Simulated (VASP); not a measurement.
# SnO: relaxation of cell and atoms with PBE

The system is SnO.

```
Sn O
1.0
     3.80200    0.00000    0.00000
     0.00000    3.80200    0.00000
     0.00000    0.00000    4.83600
Sn O
2 2
Direct
  0.00000 0.50000 0.23850
  0.50000 0.00000 0.76150
  0.00000 0.00000 0.00000
  0.50000 0.50000 0.00000
```

```
Program                : VASP 6.6.1
Task                   : relaxation of cell and atoms
Functional             : PBE
Potentials or basis    : VASP PAW PBE potentials, release 64 (Sn_d, O_h)
Cutoff                 : 1340 eV
k mesh                 : 4 × 4 × 4
Occupations            : gaussian, width 0.1 eV
Spin                   : no spin polarisation
Dipole correction      : no
Further INCAR settings : ALGO = Normal; EDIFF = 1e-07; IBRION = 2; EDIFFG = -0.04; NSW = 90; ISIF = 3
```

| Property | Result |
| --- | --- |
| Relaxed volume | 18.73 Å³/atom |
| Relaxed cell | a = 3.877 Å, b = 3.877 Å, c = 4.984 Å, α = 90.00°, β = 90.00°, γ = 90.00° |
| Space group after relaxing (to 0.1 Å) | P4/nmm (No. 129) |
| Energy gained by relaxing | 12.4 meV/atom |
| Ionic steps | 9 |
| Pressure after relaxing | -0.1 GPa |
| Largest force after relaxing | 0.005 eV/Å |
| Band gap on the k mesh | 0.43 eV (least direct gap 1.96 eV) |

Forces on the atoms (eV/Å):
```
Sn   0.000  0.000 -0.005
Sn   0.000  0.000  0.005
O    0.000  0.000  0.000
O    0.000  0.000  0.000
```

Stress tensor (GPa, compression positive):
```
-0.23  0.00  0.00
 0.00 -0.23  0.00
 0.00  0.00  0.28
```

The path:
```tsv
step	energy change (eV)	largest force (eV/Å)	pressure (GPa)	volume (Å³)
1	0.0000	0.4810	4.29	69.91
2	-0.0054	0.8028	-2.95	74.75
3	-0.0376	0.2188	0.26	72.35
4	-0.0376	0.2057	0.35	72.30
5	-0.0417	0.1447	0.27	72.78
6	-0.0445	0.0378	0.15	73.49
7	-0.0445	0.0218	0.09	73.59
8	-0.0462	0.0179	0.05	73.92
9	-0.0496	0.0051	-0.06	74.91
```

Final structure:
```cif
data_structure
_symmetry_space_group_name_H-M 'P 1'
_symmetry_Int_Tables_number 1
_cell_length_a 3.8771
_cell_length_b 3.8771
_cell_length_c 4.9836
_cell_angle_alpha 90.000
_cell_angle_beta 90.000
_cell_angle_gamma 90.000
_cell_volume 74.91
loop_
_atom_site_label
_atom_site_type_symbol
_atom_site_fract_x
_atom_site_fract_y
_atom_site_fract_z
_atom_site_occupancy
Sn1 Sn 0.00000 0.50000 0.23234 1
Sn2 Sn 0.50000 0.00000 0.76766 1
O1 O 0.00000 0.00000 0.00000 1
O2 O 0.50000 0.50000 0.00000 1
```

Levels at points of the mesh, in eV from the valence-band top:
```tsv
k point	band 18	band 19	band 20	band 21	band 22	band 23
(0.00, 0.00, 0.00)	-2.87	-2.87	0.00	1.96	4.24	4.83
(0.50, 0.00, 0.00)	-4.45	-2.35	-2.35	3.12	3.12	5.89
(0.50, 0.50, 0.00)	-2.23	-1.73	-1.73	0.43	0.43	4.60
(0.00, 0.00, 0.50)	-2.88	-2.88	-1.89	1.71	3.21	3.21
(0.50, 0.00, 0.50)	-4.42	-1.52	-1.52	2.55	2.55	5.49
(0.50, 0.50, 0.50)	-2.40	-2.23	-2.23	2.59	2.59	3.88
```

Wall time 6.9 min on 1 thread of AMD EPYC 9R45 96-Core Processor (Zen 5) (shared host), peak memory 0.44 GiB.

Caveat: semilocal functionals underestimate gaps, and a narrow one can read as zero; spin-orbit coupling is left out, which moves the levels of the heavy elements. PBE usually gives volumes a little too large and moduli too small.
